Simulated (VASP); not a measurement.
# WS in VASP: relaxation of the atoms with r2SCAN

Aim: the relaxation of the atoms of WS with r2SCAN.

Everything below comes from runs of VASP 6.6.1. Logs are shortened: lines on timing, memory, paths and dates and some standing lists are left out, and cuts for length are marked.

### Step 1. The cell of the first run

The cell holds a slab with vacuum, 4 atoms: a = 3.181 Å, b = 3.181 Å, c = 31.951 Å, α = 90.00°, β = 90.00°, γ = 120.00°.

### Step 2. Relaxation of the atoms, r2SCAN

File POSCAR:

```
WS
1.0
    3.1810953945      0.0000000000      0.0000000000
   -1.5905476972      2.7549094235      0.0000000000
    0.0000000000      0.0000000000     31.9507399470
W S
2 2
Direct
    0.3333333333      0.6666666667      0.2347363477
    0.3333333333      0.6666666667      0.7652636523
    0.6666666667      0.3333333333      0.2835329282
    0.6666666667      0.3333333333      0.7164670718
```

File INCAR.step1:

```
PREC = Accurate ; ENCUT = 520
ISMEAR = 0 ; SIGMA = 0.05
LREAL = F ; LASPH = T
NELM = 100 ; LDIPOL = T
IDIPOL = 3 ; DIPOL = 0.5 0.5 0.500
GGA = PE ; ALGO = Normal
EDIFF = 1E-4 ; LWAVE = T
LCHARG = F
```

File INCAR.step2:

```
PREC = Accurate ; ENCUT = 520
EDIFF = 1E-6 ; ISMEAR = 0
SIGMA = 0.05 ; LREAL = F
LASPH = T ; NELM = 100
ALGO = Normal ; ISIF = 2
LWAVE = F ; LCHARG = F
LDIPOL = T ; IDIPOL = 3
DIPOL = 0.5 0.5 0.500 ; METAGGA = R2SCAN
LMIXTAU = T ; IBRION = 2
NSW = 80 ; EDIFFG = -0.02
ISTART = 1
```

File KPOINTS:

```
Automatic mesh
0
Gamma
  9 9 1
```

Potentials or basis: VASP PAW PBE potentials, release 64 (W_sv, S).

Started as:

```console
$ cat potpaw_PBE.64/W_sv/POTCAR potpaw_PBE.64/S/POTCAR > POTCAR
$ cp INCAR.step1 INCAR
$ mpirun -np 1 vasp_std > vasp.out
$ cp INCAR.step2 INCAR
$ mpirun -np 1 vasp_std > vasp.out
```

OUTCAR:

```text
PREC = Accurate
   ENCUT = 520
   EDIFF = 1E-6
   ISMEAR = 0
   LREAL = F
   LASPH = T
   NELM = 100
   ISIF = 2
   METAGGA = R2SCAN
   IBRION = 2
   NSW = 80
   EDIFFG = -0.02
   ISTART = 1

 ion  position               nearest neighbor table
   1  0.333  0.667  0.235-   3 2.41   3 2.41   3 2.41
   2  0.333  0.667  0.765-   4 2.41   4 2.41   4 2.41
   3  0.667  0.333  0.284-   1 2.41   1 2.41   1 2.41
   4  0.667  0.333  0.716-   2 2.41   2 2.41   2 2.41

  LATTYP: Found a hexagonal cell.
 ALAT       =     3.1810953945
 C/A-ratio  =    10.0439427256

  Lattice vectors:

 A1 = (   3.1810953945,   0.0000000000,   0.0000000000)
 A2 = (  -1.5905476972,   2.7549094235,   0.0000000000)
 A3 = (   0.0000000000,   0.0000000000,  31.9507399470)

Analysis of symmetry for initial positions (statically):
=====================================================================
 Subroutine PRICEL returns:
 Original cell was already a primitive cell.

 Routine SETGRP: Setting up the symmetry group for a
 hexagonal supercell.

 Subroutine GETGRP returns: Found 12 space group operations
 (whereof 12 operations were pure point group operations)
 out of a pool of 24 trial point group operations.

The static configuration has the point symmetry D_3h.

Analysis of symmetry for dynamics (positions and initial velocities):
=====================================================================
 Subroutine PRICEL returns:
 Original cell was already a primitive cell.

 Routine SETGRP: Setting up the symmetry group for a
 hexagonal supercell.

 Subroutine GETGRP returns: Found 12 space group operations
 (whereof 12 operations were pure point group operations)
 out of a pool of 24 trial point group operations.

The dynamic configuration has the point symmetry D_3h.

 Subroutine INISYM returns: Found 12 space group operations
 (whereof 12 operations are pure point group operations),
 and found     1 'primitive' translations

----------------------------------------------------------------------------------------

                                     Primitive cell

  volume of cell :     280.0045

  direct lattice vectors                    reciprocal lattice vectors
     3.181095394  0.000000000  0.000000000     0.314357124  0.181494170  0.000000000
    -1.590547697  2.754909424  0.000000000     0.000000000  0.362988341  0.000000000
     0.000000000  0.000000000 31.950739947     0.000000000  0.000000000  0.031298180

  length of vectors
     3.181095394  3.181095394 31.950739947     0.362988341  0.362988341  0.031298180

  position of ions in fractional coordinates (direct lattice)
     0.333333333  0.666666667  0.234736348
     0.333333333  0.666666667  0.765263652
     0.666666667  0.333333333  0.283532928
     0.666666667  0.333333333  0.716467072

  ion indices of the primitive-cell ions
   primitive index   ion index
                 1           1
                 2           2
                 3           3
                 4           4

----------------------------------------------------------------------------------------

 KPOINTS: Automatic mesh

Automatic generation of k-mesh.
 Grid dimensions read from file:
 generate k-points for:    9    9    1

 Generating k-lattice:

  Cartesian coordinates                     Fractional coordinates (reciprocal lattice)
     0.034928569  0.020166019  0.000000000     0.111111111  0.000000000  0.000000000
     0.000000000  0.040332038  0.000000000     0.000000000  0.111111111  0.000000000
     0.000000000  0.000000000  0.031298180     0.000000000  0.000000000  1.000000000

  Length of vectors
     0.040332038  0.040332038  0.031298180

  Shift w.r.t. Gamma in fractional coordinates (k-lattice)
     0.000000000  0.000000000  0.000000000

 Subroutine IBZKPT returns following result:
 ===========================================

 Found     12 irreducible k-points:

 Following reciprocal coordinates:
            Coordinates               Weight
  0.000000  0.000000  0.000000      1.000000
  0.111111  0.000000  0.000000      6.000000
  0.222222 -0.000000  0.000000      6.000000
  0.333333  0.000000  0.000000      6.000000
  0.444444 -0.000000  0.000000      6.000000
  0.111111  0.111111  0.000000      6.000000
  0.222222  0.111111  0.000000     12.000000
  0.333333  0.111111  0.000000     12.000000
  0.444444  0.111111  0.000000      6.000000
  0.222222  0.222222  0.000000      6.000000
  0.333333  0.222222  0.000000     12.000000
  0.333333  0.333333  0.000000      2.000000
   k-points           NKPTS =     12   k-points in BZ     NKDIM =     12   number of bands    NBANDS=     24
   number of dos      NEDOS =    301   number of ions     NIONS =      4
   total plane-waves  NPLWV = 138240
   dimension x,y,z NGX =    24 NGY =   24 NGZ =  240
   dimension x,y,z NGXF=    48 NGYF=   48 NGZF=  480
   ions per type =               2   2
   NGX,Y,Z   is equivalent  to a cutoff of  12.54, 12.54, 12.49 a.u.
   NGXF,Y,Z  is equivalent  to a cutoff of  25.09, 25.09, 24.98 a.u.
 SYSTEM =  unknown system
   PREC   = accura    normal or accurate (medium, high low for compatibility)
   ISTART =      1    job   : 0-new  1-cont  2-samecut
   ICHARG =      0    charge: 1-file 2-atom 10-const
   ISPIN  =      1    spin polarized calculation?
   LNONCOLLINEAR =      F non collinear calculations
   LSORBIT =      F    spin-orbit coupling
   LASPH  =      T    aspherical Exc in radial PAW
   ENCUT  =  520.0 eV  38.22 Ry    6.18 a.u.   5.91  5.91 59.41*2*pi/ulx,y,z
   NELM   =    100;   NELMIN=  2; NELMDL=  0     # of ELM steps
   EDIFF  = 0.1E-05   stopping-criterion for ELM
   LREAL  =      F    real-space projection
   EDIFFG = -.2E-01   stopping-criterion for IOM
   NSW    =     80    number of steps for IOM
   IBRION =      2    ionic relax: 0-MD 1-quasi-New 2-CG
   NFREE  =      1    steps in history (QN), initial steepest desc. (CG)
   ISIF   =      2    stress and relaxation
   ISYM   =      2    0-nonsym 1-usesym 2-fastsym
   POTIM  = 0.5000    time-step for ionic-motion
   TEBEG  =    0.0;   TEEND  =   0.0 temperature during run
   PSTRESS=    0.0 pullay stress
   NELECT =      40.0000    total number of electrons
   NUPDOWN=      -1.0000    fix difference up-down
   EMIN   =  10.00;   EMAX   =-10.00  energy-range for DOS
   EFERMI =   0.00;   METHOD = LEGACY
   ISMEAR =     0;   SIGMA  =   0.05  broadening in eV -4-tet -1-fermi 0-gaus
   EFERMI_NEDOS =   21; number of points for ismear=-14 and -15
   IALGO  =     38    algorithm
   IMIX   =      4    mixing-type and parameters
     AMIX     =   0.40;   BMIX     =  1.00
     AMIX_MAG =   1.60;   BMIX_MAG =  1.00
  volume/ion in A,a.u.               =      70.00       472.39
  Fermi-wavevector in a.u.,A,eV,Ry     =   0.855802  1.617231  9.964862  0.732397
  Thomas-Fermi vector in A             =   1.972607
   LORBIT       =      0    0 simple, 1 ext, 2 COOP (PROOUT), +10 PAW based schemes
   METAGGA = R2SCAN    functional components
   LHFCALC =     F    Hartree Fock is set to
   AEXX    =    0.0000 exact exchange contribution
   IVDW    =     0    specifies the selected vdW correction
   LEPSILON=     F    determine dielectric tensor
   LRPA    =     F    only Hartree local field effects (RPA)
 conjugate gradient relaxation of ions
 non-spin polarized calculation
 Gauss-broadening in eV      SIGMA  =   0.05
  energy-cutoff  :      520.00
  volume of cell :      280.00
 maximum number of plane-waves:      7588
 NGX is ok and might be reduce to    24
   NGX = 11   NGY = 11   NGZ =119

--------------------------------------- Ionic step        1  -------------------------------------------

 number of electron      40.0000000 magnetization

 Free energy of the ion-electron system (eV)
  ---------------------------------------------------
  ext. energy  EPLUGINS =         0.00000000
  ---------------------------------------------------
  free energy    TOTEN  =      -116.57342313 eV

  energy without entropy =     -116.57342313  energy(sigma->0) =     -116.57342313

------------------------ aborting loop because EDIFF is reached ----------------------------------------

  FORCE on cell =-STRESS in cart. coord.  units (eV):
  Direction    XX          YY          ZZ          XY          YZ          ZX
  --------------------------------------------------------------------------------------
  -------------------------------------------------------------------------------------
  Total      -12.0736262    -12.0736262     -2.3849290     -0.0000000     -0.0000000     -0.0000000
  in kB      -69.0849379    -69.0849379    -13.6464945     -0.0000000     -0.0000000     -0.0000000
  external PRESSURE =     -50.6054568 kB  Pullay stress =       0.0000000 kB
[... 61 lines left out ...]
  energy  without entropy=     -116.5862182335  energy(sigma->0) =     -116.58621823

--------------------------------------- Ionic step        3  -------------------------------------------

 number of electron      39.9999997 magnetization

 dipolmoment           0.000000      0.000000     -0.000000 electrons x Angstroem

 Free energy of the ion-electron system (eV)
  ---------------------------------------------------
  ext. energy  EPLUGINS =         0.00000000
  ---------------------------------------------------
  free energy    TOTEN  =      -116.60492113 eV

  energy without entropy =     -116.60492113  energy(sigma->0) =     -116.60492113

 E-fermi :  -1.8876     XC(G=0):  -3.9749

 val. band max:       -2.1746152951   @ k =   0.4444  -0.0000   0.0000
 cond. band min:      -1.5488975805   @ k =   0.1111   0.1111   0.0000
 fundamental gap:      0.6257177146
 Fermi energy:        -1.8876359009

 k-point     1 :       0.0000    0.0000    0.0000
  band No.  band energies     occupation
      1     -78.1034      2.00000
      2     -78.1034      2.00000
      3     -41.7226      2.00000
      4     -41.7226      2.00000
      5     -41.4082      2.00000
      6     -41.4082      2.00000
[... 313 lines left out ...]
     23       0.4032      0.00000
     24       0.4032      0.00000

------------------------ aborting loop because EDIFF is reached ----------------------------------------

 vacuum level on the upper side and lower side of the slab       (xc-potential included)        -0.005        -0.005

  FORCE on cell =-STRESS in cart. coord.  units (eV):
  Direction    XX          YY          ZZ          XY          YZ          ZX
  --------------------------------------------------------------------------------------
  -------------------------------------------------------------------------------------
  Total      -11.1477379    -11.1477379     -0.0362037     -0.0000000      0.0000000      0.0000000
  in kB      -63.7870321    -63.7870321     -0.2071563     -0.0000000      0.0000000      0.0000000
  external PRESSURE =     -42.5937402 kB  Pullay stress =       0.0000000 kB

 VOLUME and BASIS-vectors are now :
 -----------------------------------------------------------------------------
  energy-cutoff  :      520.00
  volume of cell :      280.00
      direct lattice vectors                 reciprocal lattice vectors
     3.181095394  0.000000000  0.000000000     0.314357124  0.181494170  0.000000000
    -1.590547697  2.754909424  0.000000000     0.000000000  0.362988341  0.000000000
     0.000000000  0.000000000 31.950739947     0.000000000  0.000000000  0.031298180
[... 10 lines left out ...]
  FREE ENERGIE OF THE ION-ELECTRON SYSTEM (eV)
  ---------------------------------------------------
  free  energy   TOTEN  =      -116.6049211258 eV

  energy  without entropy=     -116.6049211258  energy(sigma->0) =     -116.60492113

 reached required accuracy - stopping structural energy minimisation

 vacuum level on the upper side and lower side of the slab         2.944         2.944
```

Run time: 48 min. Hardware: 1 thread of Oxide Virtual Turin-like, shared host; peak memory 0.44 GiB.

What came out:

| Quantity | Value |
| --- | --- |
| Free energy | -116.6049 eV |
| Energy gained by relaxing | 7.9 meV/atom |
| Ionic steps | 3 |
| Band gap on the k mesh | 0.63 eV (least direct gap 0.78 eV) |

Step by step:
| step | energy change (eV) | largest force (eV/Å) | pressure (GPa) |
| --- | --- | --- | --- |
| 1 | 0.0000 | 0.7521 | -5.06 |
| 2 | -0.0128 | 0.5992 | -3.60 |
| 3 | -0.0315 | 0.0007 | -4.26 |

Final structure:
```xyz
4
Lattice="3.1811 0.0000 0.0000 -1.5905 2.7549 0.0000 0.0000 0.0000 31.9507" Properties=species:S:1:pos:R:3 pbc="T T T"
W     0.0000    1.8366    7.5206
W     0.0000    1.8366   24.4301
S     1.5905    0.9183    9.0384
S     1.5905    0.9183   22.9123
```

Caveat: the PAW data sets were made with another functional, which shifts forces and pressure a little; spin-orbit coupling is left out, which moves the levels of the heavy elements.
